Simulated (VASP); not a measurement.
Wanted: the native input for a VASP 6.6.1 run.

```yaml
Task: single point
Functional: PBE
Potentials_or_basis: VASP PAW PBE potentials, release 64 (Gd, N)
Cutoff: 600 eV
k_mesh: 3 × 3 × 3
Occupations: fermi-dirac, width 0.15 eV
Spin: collinear spin, ferromagnetic start
Starting_moments: "[7.0, 0.0] μB"
Dipole_correction: no
Further_INCAR_settings: ALGO = Normal; EDIFF = 1e-06; NBANDS = 22
```

The structure of GdN lies in POSCAR:

```
GdN
1.0
    0.0000000000      2.4500000000      2.4500000000
    2.4500000000      0.0000000000      2.4500000000
    2.4500000000      2.4500000000      0.0000000000
Gd N
1 1
Direct
    0.0000000000      0.0000000000      0.0000000000
    0.4183673469      0.4183673469     -0.4183673469
```

One way to write it, as run:

INCAR

```
SYSTEM = GdN
PREC = Accurate
ENCUT = 600
EDIFF = 1E-6
ISMEAR = -1
SIGMA = 0.15
LREAL = .FALSE.
LASPH = .TRUE.
NELM = 200
ALGO = Normal
ISIF = 2
LWAVE = .FALSE.
LCHARG = .FALSE.
ISPIN = 2
MAGMOM = 7 0
LORBIT = 11
LMAXMIX = 6
GGA = PE
NBANDS = 22
GGA_COMPAT = .FALSE.
```

KPOINTS

```
Automatic mesh
0
G
  3 3 3
  0 0 0
```

Potentials or basis: VASP PAW PBE potentials, release 64 (Gd, N).

Run with:

```sh
$ cat potpaw_PBE.64/Gd/POTCAR potpaw_PBE.64/N/POTCAR > POTCAR
$ mpirun -np 1 vasp_std > vasp.out
```

It gave:

```yaml
Pressure: 16.9 GPa
Largest_force: 2.849 eV/Å
Band_gap_on_the_k_mesh: 0.32 eV (least direct gap 0.51 eV)
Net_moment: 7.00 μB per cell
Site_moments: Gd +6.79; N -0.08 μB
Valence_electrons_inside_the_program's_atomic_spheres: Gd 15.38; N 3.70
```

Caveat: the k points lie up to 0.74 Å⁻¹ apart; spin-orbit coupling is left out, which moves the levels of the heavy elements; a cell with one magnetic atom can't hold antiferromagnetic order, which such compounds often take; semilocal functionals describe open f shells poorly, which spoils levels, moments and volumes; forces of over 1 eV/Å act on the atoms, so gaps and moduli don't describe the material at rest.

It took 32 s on 1 thread of Intel Xeon 8481C, with other jobs on the host, peak memory 0.18 GiB.
